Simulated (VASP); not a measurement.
## B: relaxation of cell and atoms with PBE

B:

```
B
1.0
     1.88972    0.00000    0.00000
     0.00000    1.88972    0.00000
     0.00000    0.00000    1.88972
B
1
Direct
  0.50000 0.50000 0.50000
```

The cell was generated, and may not be a known phase.

```
Program                : VASP 6.6.1
Task                   : relaxation of cell and atoms
Functional             : PBE
Potentials or basis    : VASP PAW PBE potentials, release 64 (B)
Cutoff                 : 500 eV
k mesh                 : 28 × 28 × 28
Occupations            : gaussian, width 0.1 eV
Spin                   : no spin polarisation
Dipole correction      : no
Further INCAR settings : ALGO = Normal; EDIFF = 1e-07; IBRION = 2; EDIFFG = -0.01; NSW = 100; ISIF = 3
```

```yaml
Relaxed_volume: 6.70 Å³/atom
Relaxed_cell: a = 1.885 Å, b = 1.885 Å, c = 1.885 Å, α = 90.00°, β = 90.00°, γ = 90.00°
Space_group_after_relaxing_to_0.1_Å: Pm-3m (No. 221)
Energy_gained_by_relaxing: 0.3 meV/atom
Ionic_steps: 3
Pressure_after_relaxing: 0.0 GPa
Band_gap_on_the_k_mesh: zero (an odd number of electrons rules out a gap without spin polarisation)
```

Step by step:
| step | energy change (eV) | largest force (eV/Å) | pressure (GPa) | volume (Å³) |
| --- | --- | --- | --- | --- |
| 1 | 0.0000 | 0.0000 | -1.65 | 6.75 |
| 2 | -0.0002 | 0.0000 | 0.69 | 6.68 |
| 3 | -0.0003 | 0.0000 | 0.01 | 6.70 |

Final structure:
```
B
1.0
     1.88517    0.00000    0.00000
     0.00000    1.88517    0.00000
     0.00000    0.00000    1.88517
B
1
Direct
  0.50000 0.50000 0.50000
```

Levels at points of the mesh, in eV from the Fermi level:
```tsv
k point	band 1	band 2	band 3	band 4	band 5
(0.00, 0.00, 0.00)	-15.79	13.60	13.60	13.60	24.03
(0.50, 0.00, 0.00)	-8.25	-6.23	17.47	17.47	29.96
(0.50, 0.50, 0.00)	-1.96	-1.96	4.28	8.15	20.62
(0.50, 0.50, 0.50)	3.40	3.40	3.40	16.57	16.57
```

Run time: 13 s on 1 thread of Intel Xeon 8481C (shared host), peak memory 0.12 GiB.

Caveat: an odd number of electrons without spin polarisation forces a metal; a magnetic or distorted state may lie lower.
